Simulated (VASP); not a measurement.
# CoSi (NiAs type) (P6_3/mmc) in VASP: single point with PBE

Aim: the single point of CoSi (NiAs type) with PBE.

All numbers are computed with VASP 6.6.1; they aren't measurements. Logs are shortened: lines on timing, memory, paths and dates and some standing lists are left out, and cuts for length are marked.

## Step 1: The cell of the first run

It takes space group P6_3/mmc (No. 194, hexagonal). Conventional cell: a = 3.380 Å, b = 3.380 Å, c = 5.023 Å, α = 90.00°, β = 90.00°, γ = 120.00°. Co (site symmetry -3m) has 6 Si at 2.32 Å and 2 Co at 2.51 Å within 3.1 Å. Within 3.2 Å of Si (site symmetry -6m2) lie 6 Co at 2.32 Å and 6 Si at 3.18 Å.

## Step 2: Single point, PBE

File POSCAR:

```
CoSi
1.0
    3.3804733338      0.0000000000      0.0000000000
   -1.6902366669      2.9275757838      0.0000000000
    0.0000000000      0.0000000000      5.0234783971
Co Si
2 2
Direct
    0.0000000000      0.0000000000      0.0000000000
    0.0000000000      0.0000000000      0.5000000000
    0.3333333333      0.6666666667      0.2500000000
    0.6666666667      0.3333333333      0.7500000000
```

File INCAR.step1:

```
SYSTEM = CoSi
PREC = Accurate
ENCUT = 520
EDIFF = 1E-6
ISMEAR = -1
SIGMA = 0.08
LREAL = .False.
LASPH = .True.
NELM = 80
ALGO = Normal
ISIF = 2
LWAVE = .False.
LCHARG = .True.
LMAXMIX = 4
GGA = PE
NBANDS = 21
```

File KPOINTS.step1:

```
Automatic mesh
0
Gamma
  12 12 7
  0 0 0
```

File INCAR.step2:

```
SYSTEM = CoSi
PREC = Accurate
ENCUT = 520
EDIFF = 1E-6
ISMEAR = -5
SIGMA = 0.08
LREAL = .False.
LASPH = .True.
NELM = 80
ALGO = Normal
ISIF = 2
LWAVE = .False.
LCHARG = .False.
LMAXMIX = 4
GGA = PE
LORBIT = 10
NBANDS = 21
NEDOS = 2001
ICHARG = 11
```

File KPOINTS.step2:

```
Automatic mesh
0
Gamma
  18 18 11
  0 0 0
```

Potentials or basis: VASP PAW PBE potentials, release 64 (Co, Si).

On the command line:

```bash
$ cat potpaw_PBE.64/Co/POTCAR potpaw_PBE.64/Si/POTCAR > POTCAR
$ cp INCAR.step1 INCAR
$ cp KPOINTS.step1 KPOINTS
$ mpirun -np 1 vasp_std > vasp.out
$ cp INCAR.step2 INCAR
$ cp KPOINTS.step2 KPOINTS
$ mpirun -np 1 vasp_std > vasp.out
```

OUTCAR:

```text
SYSTEM = CoSi
   PREC = Accurate
   ENCUT = 520
   EDIFF = 1E-6
   ISMEAR = -5
   LREAL = .False.
   LASPH = .True.
   NELM = 80
   ISIF = 2
   GGA = PE
   LORBIT = 10
   ICHARG = 11

 ion  position               nearest neighbor table
   1  0.000  0.000  0.000-   3 2.32   4 2.32   3 2.32   4 2.32   4 2.32   3 2.32   2 2.51   2 2.51

   2  0.000  0.000  0.500-   3 2.32   4 2.32   3 2.32   4 2.32   4 2.32   3 2.32   1 2.51   1 2.51

   3  0.333  0.667  0.250-   1 2.32   2 2.32   1 2.32   2 2.32   1 2.32   2 2.32
   4  0.667  0.333  0.750-   1 2.32   2 2.32   1 2.32   2 2.32   1 2.32   2 2.32

  LATTYP: Found a hexagonal cell.
 ALAT       =     3.3804733338
 C/A-ratio  =     1.4860281094

  Lattice vectors:

 A1 = (   3.3804733338,   0.0000000000,   0.0000000000)
 A2 = (  -1.6902366669,   2.9275757838,   0.0000000000)
 A3 = (   0.0000000000,   0.0000000000,   5.0234783971)

Analysis of symmetry for initial positions (statically):
=====================================================================
 Subroutine PRICEL returns:
 Original cell was already a primitive cell.

 Routine SETGRP: Setting up the symmetry group for a
 hexagonal supercell.

 Subroutine GETGRP returns: Found 24 space group operations
 (whereof 12 operations were pure point group operations)
 out of a pool of 24 trial point group operations.

The static configuration has the point symmetry D_3d.
 The point group associated with its full space group is D_6h.

Analysis of symmetry for dynamics (positions and initial velocities):
=====================================================================
 Subroutine PRICEL returns:
 Original cell was already a primitive cell.

 Routine SETGRP: Setting up the symmetry group for a
 hexagonal supercell.

 Subroutine GETGRP returns: Found 24 space group operations
 (whereof 12 operations were pure point group operations)
 out of a pool of 24 trial point group operations.

The dynamic configuration has the point symmetry D_3d.
 The point group associated with its full space group is D_6h.

 Subroutine INISYM returns: Found 24 space group operations
 (whereof 12 operations are pure point group operations),
 and found     1 'primitive' translations

----------------------------------------------------------------------------------------

                                     Primitive cell

  volume of cell :      49.7153

[... 102 lines left out ...]
   POTIM  = 0.5000    time-step for ionic-motion
   TEBEG  =    0.0;   TEEND  =   0.0 temperature during run
   PSTRESS=    0.0 pullay stress
   NELECT =      26.0000    total number of electrons
   NUPDOWN=      -1.0000    fix difference up-down
   EMIN   =  10.00;   EMAX   =-10.00  energy-range for DOS
   EFERMI =   0.00;   METHOD = LEGACY
   ISMEAR =    -5;   SIGMA  =   0.08  broadening in eV -4-tet -1-fermi 0-gaus
   EFERMI_NEDOS =   21; number of points for ismear=-14 and -15
   IALGO  =     38    algorithm
   IMIX   =      4    mixing-type and parameters
     AMIX     =   0.40;   BMIX     =  1.00
     AMIX_MAG =   1.60;   BMIX_MAG =  1.00
  volume/ion in A,a.u.               =      12.43        83.87
  Fermi-wavevector in a.u.,A,eV,Ry     =   1.318973  2.492497 23.669914  1.739690
  Thomas-Fermi vector in A             =   2.448904
   LORBIT       =     10    0 simple, 1 ext, 2 COOP (PROOUT), +10 PAW based schemes
   GGA     = PE    functional components
   LHFCALC =     F    Hartree Fock is set to
   AEXX    =    0.0000 exact exchange contribution
   IVDW    =     0    specifies the selected vdW correction
   LEPSILON=     F    determine dielectric tensor
   LRPA    =     F    only Hartree local field effects (RPA)
 non-spin polarized calculation
 Fermi weights with tetrahedron method with Bloechl corrections
  energy-cutoff  :      520.00
  volume of cell :       49.72
 maximum number of plane-waves:      1354
 NGX is ok and might be reduce to    28

 number of electron      25.9999996 magnetization

 Free energy of the ion-electron system (eV)
  ---------------------------------------------------
  ext. energy  EPLUGINS =         0.00000000
  ---------------------------------------------------
  free energy    TOTEN  =       -26.40261181 eV

  energy without entropy =      -26.40261181  energy(sigma->0) =      -26.40261181

 E-fermi :   9.7506     XC(G=0): -12.0950

 val. band max:        9.7657626138   @ k =   0.2222   0.2222   0.4545
 cond. band min:       9.7474258182   @ k =   0.5000   0.0000   0.0909
 fundamental gap:     -0.0183367956
 Fermi energy:         9.7506103279

 k-point     1 :       0.0000    0.0000    0.0000
  band No.  band energies     occupation
      1      -2.2297      2.00000
      2       2.7829      2.00000
      3       3.6478      2.00000
      4       6.4859      2.00000
      5       6.4859      2.00000
      6       6.7846      2.00000
[... 565 lines left out ...]
     20      16.7103      0.00000
     21      19.1183      0.00000

 [... further k-points ...]

------------------------ aborting loop because EDIFF is reached ----------------------------------------

  FORCE on cell =-STRESS in cart. coord.  units (eV):
  Direction    XX          YY          ZZ          XY          YZ          ZX
  --------------------------------------------------------------------------------------
  -------------------------------------------------------------------------------------
  Total        0.2715596      0.2715596      0.3860749      0.0000000     -0.0000000      0.0000000
  in kB        8.7515613      8.7515613     12.4420504      0.0000000     -0.0000000      0.0000000
  external PRESSURE =       9.9817243 kB  Pullay stress =       0.0000000 kB

 VOLUME and BASIS-vectors are now :
 -----------------------------------------------------------------------------
  energy-cutoff  :      520.00
  volume of cell :       49.72
      direct lattice vectors                 reciprocal lattice vectors
     3.380473334  0.000000000  0.000000000     0.295816562  0.170789772  0.000000000
    -1.690236667  2.927575784  0.000000000     0.000000000  0.341579544  0.000000000
     0.000000000  0.000000000  5.023478397     0.000000000  0.000000000  0.199065253

 POSITION                                       TOTAL-FORCE (eV/Angst)
 -----------------------------------------------------------------------------------
      0.00000      0.00000      0.00000         0.000000      0.000000      0.000000
      0.00000      0.00000      2.51174         0.000000      0.000000      0.000000
     -0.00000      1.95172      1.25587         0.000000     -0.000000     -0.000000
      1.69024      0.97586      3.76761        -0.000000      0.000000      0.000000
 -----------------------------------------------------------------------------------
    total drift:                               -0.000000      0.000000     -0.000000

  FREE ENERGIE OF THE ION-ELECTRON SYSTEM (eV)
  ---------------------------------------------------
  free  energy   TOTEN  =       -26.4026118128 eV

  energy  without entropy=      -26.4026118128  energy(sigma->0) =      -26.40261181

 total charge

# of ion       s       p       d       tot
------------------------------------------
    1        0.503   0.570   7.536   8.610
    2        0.503   0.570   7.536   8.610
    3        0.777   0.846   0.000   1.623
    4        0.777   0.846   0.000   1.623
--------------------------------------------------
tot          2.560   2.833  15.072  20.466
```

It took 94 s on 1 thread of Intel Xeon 6975P-C (Granite Rapids), shared host; peak memory 0.32 GiB.

What came out:

- Valence electrons inside the program's atomic spheres: Co 8.61; Si 1.62

Caveat: the run has no spin polarisation. Spin polarisation is off, so any magnetic state and its effect on volume and gap are missing.
